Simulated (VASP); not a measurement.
# Mg6BS8 (a cell with a defect) in VASP: single point with PBEsol+D3(BJ)

Aim: the single point of Mg6BS8 (a cell with a defect) with PBEsol+D3(BJ).

All numbers are computed with VASP 6.6.1; they aren't measurements. Logs are shortened: lines on timing, memory, paths and dates and some standing lists are left out, and cuts for length are marked.

## Step 1: The cell of the first run

The cell holds a defect, 15 atoms: a = 7.328 Å, b = 7.328 Å, c = 7.328 Å, α = 60.00°, β = 60.00°, γ = 60.00°.

## Step 2: Single point, PBEsol+D3(BJ), collinear spin

Contents of INCAR:

```
PREC = Accurate
ENCUT = 520
EDIFF = 1E-6
ISMEAR = -1
SIGMA = 0.05
LREAL = F
LASPH = T
NELM = 200
ALGO = Normal
ISIF = 2
LWAVE = F
LCHARG = F
ISPIN = 2
MAGMOM = 0.333 0.333 0.333 0.333 0.333 0.333 0.333 0.333 0 0 0 0 0 0 0.333
LORBIT = 11
GGA = PS
IVDW = 12
NBANDS = 48
NELECT = 65.0
ISYM = 0
GGA_COMPAT = F
```

Contents of KPOINTS:

```
Automatic mesh
0
Gamma
  1 1 1
  0.25 0.25 0.25
```

Contents of POSCAR:

```
Mg6BS8
1.0
    0.0000000000      5.1819800000      5.1819800000
    5.1819800000      0.0000000000      5.1819800000
    5.1819800000      5.1819800000      0.0000000000
S Mg B
8 6 1
Direct
    0.7541570000      0.2514110000      0.2472470000
    0.2421910000      0.7476160000      0.7505360000
    0.2447730000      0.7497830000      0.2544790000
    0.7525790000      0.2453550000      0.7492330000
    0.2545920000      0.2453830000      0.7513670000
    0.7476560000      0.7494820000      0.2540970000
    0.2520120000      0.2495480000      0.2484220000
    0.7542330000      0.7451620000      0.7450890000
    0.9968250000      0.9987390000      0.0008130000
    0.5013700000      0.4994690000      0.9944350000
    0.9977320000      0.5034920000      0.9979680000
    0.5019680000      0.9930830000      0.5022020000
    0.5027870000      0.9996670000      0.9999660000
    0.9979180000      0.4963600000      0.4997720000
    0.5015380000      0.4921440000      0.5051840000
```

Potentials or basis: VASP PAW PBE potentials, release 64 (S, Mg, B).

The run is started by

```console
> cat potpaw_PBE.64/S/POTCAR potpaw_PBE.64/Mg/POTCAR potpaw_PBE.64/B/POTCAR > POTCAR
> mpirun -np 1 vasp_std > vasp.out
```

OUTCAR:

```text
PREC = Accurate
   ENCUT = 520
   EDIFF = 1E-6
   ISMEAR = -1
   LREAL = F
   LASPH = T
   NELM = 200
   ISIF = 2
   ISPIN = 2
   LORBIT = 11
   GGA = PS
   IVDW = 12
   NELECT = 65.0
   ISYM = 0
 IVDW          = 12

 ion  position               nearest neighbor table
   1  0.754  0.251  0.247-  11 2.57   9 2.59  10 2.62  12 2.65
   2  0.242  0.748  0.751-  11 2.53   9 2.60  10 2.61  12 2.62
   3  0.245  0.750  0.254-  14 2.59   9 2.60  13 2.63  10 2.64
   4  0.753  0.245  0.749-  13 2.57   9 2.57  14 2.57  10 2.59
   5  0.255  0.245  0.751-  13 2.57  12 2.60   9 2.61  11 2.62  14 2.63
   6  0.748  0.749  0.254-  12 2.55  14 2.57   9 2.58  13 2.59  11 2.60
   7  0.252  0.250  0.248-  14 2.58  13 2.58  10 2.59  12 2.61  11 2.62
   8  0.754  0.745  0.745-  14 2.56  12 2.57  11 2.57  10 2.58  13 2.64
   9  0.997  0.999  0.001-   4 2.57   6 2.58   1 2.59   2 2.60   3 2.60   5 2.61  13 3.62  11 3.64
                            10 3.65  12 3.65
  10  0.501  0.499  0.994-   8 2.58   7 2.59   4 2.59   2 2.61   1 2.62   3 2.64  12 3.61  14 3.63
                            13 3.64   9 3.65
  11  0.998  0.503  0.998-   2 2.53   1 2.57   8 2.57   6 2.60   7 2.62   5 2.62  13 3.63   9 3.64
                            14 3.65
  12  0.502  0.993  0.502-   6 2.55   8 2.57   5 2.60   7 2.61   2 2.62   1 2.65  10 3.61  14 3.64
                             9 3.65  13 3.65
  13  0.503  1.000  1.000-   4 2.57   5 2.57   7 2.58   6 2.59   3 2.63   8 2.64   9 3.62  11 3.63
                            10 3.64  12 3.65
  14  0.998  0.496  0.500-   8 2.56   6 2.57   4 2.57   7 2.58   3 2.59   5 2.63  10 3.63  12 3.64
                            11 3.65
  15  0.502  0.492  0.505-

IMPORTANT INFORMATION: All symmetrisations will be switched off!
NOSYMM: (Re-)initialisation of all symmetry stuff for point group C_1.

----------------------------------------------------------------------------------------

                                     Primitive cell

  volume of cell :     278.3026

  direct lattice vectors                    reciprocal lattice vectors
     0.000000000  5.181980000  5.181980000    -0.096488215  0.096488215  0.096488215
     5.181980000  0.000000000  5.181980000     0.096488215 -0.096488215  0.096488215
     5.181980000  5.181980000  0.000000000     0.096488215  0.096488215 -0.096488215

  length of vectors
     7.328426396  7.328426396  7.328426396     0.167122491  0.167122491  0.167122491

  position of ions in fractional coordinates (direct lattice)
     0.754157000  0.251411000  0.247247000
     0.242191000  0.747616000  0.750536000
     0.244773000  0.749783000  0.254479000
[... 333 lines left out ...]
      3      -8.0499      1.00000
      4      -7.9133      1.00000
      5      -7.8411      1.00000
      6      -7.7989      1.00000
[... 177 lines left out ...]
     43       8.5707      0.00000
     44       8.6377      0.00000
 [bands above 44 left out]

------------------------ aborting loop because EDIFF is reached ----------------------------------------

 Edisp (eV)   -4.02195

 E8    (eV) :    -2.4599

  FORCE on cell =-STRESS in cart. coord.  units (eV):
  Direction    XX          YY          ZZ          XY          YZ          ZX
  --------------------------------------------------------------------------------------
  -------------------------------------------------------------------------------------
  Total      13.91740    14.02060    13.10078    -0.19071    -0.07429     0.04524
  in kB      80.12197    80.71605    75.42071    -1.09790    -0.42767     0.26045
  external pressure =       78.75 kB  Pullay stress =        0.00 kB

 VOLUME and BASIS-vectors are now :
 -----------------------------------------------------------------------------
  energy-cutoff  :      520.00
  volume of cell :      278.30
      direct lattice vectors                 reciprocal lattice vectors
     0.000000000  5.181980000  5.181980000    -0.096488215  0.096488215  0.096488215
     5.181980000  0.000000000  5.181980000     0.096488215 -0.096488215  0.096488215
     5.181980000  5.181980000  0.000000000     0.096488215  0.096488215 -0.096488215

 POSITION                                       TOTAL-FORCE (eV/Angst)
 -----------------------------------------------------------------------------------
      2.58404      5.18926      5.21083         0.384880     -0.577963     -0.063071
      7.76339      5.14429      5.12916        -0.290297      0.630373      0.146079
      5.20407      2.58711      5.15377        -0.658090      0.223408      0.100431
      5.15394      7.78236      5.17127         0.543071     -0.404169     -0.019220
      5.16514      5.21286      2.59086        -0.089160     -0.021938      0.236958
      5.20053      5.19106      7.75814        -0.060699     -0.099096     -0.124401
      2.58047      2.59324      2.59907         0.016643      0.063726      0.488533
      7.72245      7.76946      7.76983         0.148244     -0.068580     -0.552788
      5.17966      5.16974     10.34097        -0.009301      0.129400      0.056879
      7.74138      7.75123      5.18633         0.092098      0.046282     -0.052820
      7.78054     10.34168      7.77931        -0.076259      0.085413     -0.085067
      7.74854      5.20359      7.74732         0.113897     -0.093873      0.051304
     10.36206      7.78724      7.78569        -0.026068     -0.042243     -0.134888
      5.16194      7.76100      7.74332        -0.048147      0.109011      0.090103
      5.16813      5.21681      5.14924        -0.040811      0.020247     -0.138032
 -----------------------------------------------------------------------------------
    total drift:                               -0.000008      0.000105      0.000097

  FREE ENERGIE OF THE ION-ELECTRON SYSTEM (eV)
  ---------------------------------------------------
  free  energy   TOTEN  =       -56.7304005061 eV

  energy  without entropy=      -56.6206707570  energy(sigma->0) =      -56.67553563

 total charge

# of ion       s       p       d       tot
------------------------------------------
    1        1.312   2.465   0.000   3.778
    2        1.311   2.474   0.000   3.785
    3        1.314   2.458   0.000   3.772
    4        1.310   2.483   0.000   3.792
    5        1.302   2.515   0.000   3.817
    6        1.301   2.529   0.000   3.831
    7        1.299   2.536   0.000   3.835
    8        1.299   2.542   0.000   3.841
    9        0.174   0.139   0.043   0.355
   10        0.143   0.147   0.047   0.337
   11        0.136   0.139   0.048   0.323
   12        0.134   0.135   0.046   0.316
   13        0.135   0.135   0.046   0.316
   14        0.136   0.138   0.047   0.321
   15        0.880   0.466   0.000   1.346
--------------------------------------------------
tot         12.186  21.300   0.277  33.763

 magnetization (x)

# of ion       s       p       d       tot
------------------------------------------
    1        0.001   0.034   0.000   0.036
    2        0.001   0.030   0.000   0.031
    3        0.002   0.043   0.000   0.045
    4        0.001   0.021   0.000   0.023
    5        0.000   0.006   0.000   0.007
    6        0.000   0.005   0.000   0.005
    7        0.001   0.016   0.000   0.017
    8        0.001   0.013   0.000   0.014
    9        0.005   0.003   0.000   0.008
   10        0.000   0.001   0.000   0.001
   11        0.000  -0.000   0.000   0.000
   12        0.000   0.000   0.000   0.000
   13        0.000  -0.000   0.000   0.000
   14        0.000  -0.000   0.000   0.000
   15        0.039   0.011   0.000   0.050
--------------------------------------------------
tot          0.054   0.183   0.001   0.237
```

stdout:

```text
POSCAR found type information on POSCAR S MgB
 POSCAR found :  3 types and      15 ions
 scaLAPACK will be used
 -----------------------------------------------------------------------------
|                                                                             |
|                                                                             |
|     You enforced a specific xc type in the INCAR file but a different       |
|     I HOPE YOU KNOW WHAT YOU ARE DOING!                                     |
|                                                                             |
 -----------------------------------------------------------------------------

 LDA part: xc-table for (Slater+PW92), standard interpolation
 POSCAR, INCAR and KPOINTS ok, starting setup
 FFT: planning ... GRIDC
 FFT: planning ... GRID_SOFT
 FFT: planning ... GRID
 WAVECAR not read
 entering main loop
 the old and the new charge density differ
 old charge density:    63.00000 new   65.00000
    0.124E+01
```

Wall time 2.8 min (1 thread of Intel Xeon (Emerald Rapids), shared host); peak memory 0.58 GiB.

What came out:

- Free energy: -56.7304 eV
- Largest force: 0.709 eV/Å
- Net moment: 0.40 μB per cell
- Site moments: S +0.04, +0.03, +0.02, +0.01 (each value once); Mg +0.01, +0.00 (each value once); B +0.05 μB
- Valence electrons inside the program's atomic spheres: S 3.78, 3.79, 3.77, 3.82, 3.83, 3.84 (each value once); Mg 0.35, 0.34, 0.32 (each value once); B 1.35
- Dispersion energy per atom: -0.268 eV

Forces on the atoms (eV/Å):
```
S    0.385 -0.578 -0.063
S   -0.290  0.630  0.146
S   -0.658  0.223  0.100
S    0.543 -0.404 -0.019
S   -0.089 -0.022  0.237
S   -0.061 -0.099 -0.124
S    0.017  0.064  0.489
S    0.148 -0.069 -0.553
Mg  -0.009  0.129  0.057
Mg   0.092  0.046 -0.053
Mg  -0.076  0.085 -0.085
Mg   0.114 -0.094  0.051
Mg  -0.026 -0.042 -0.135
Mg  -0.048  0.109  0.090
B   -0.041  0.020 -0.138
```

Caveat: the k points lie up to 0.53 Å⁻¹ apart; the cell carries a net charge on a neutralising background, which shifts energy and pressure; the cell is charged against a uniform background, so pressure and absolute levels hang on convention; the PAW data sets were made with another functional, which shifts forces and pressure a little.
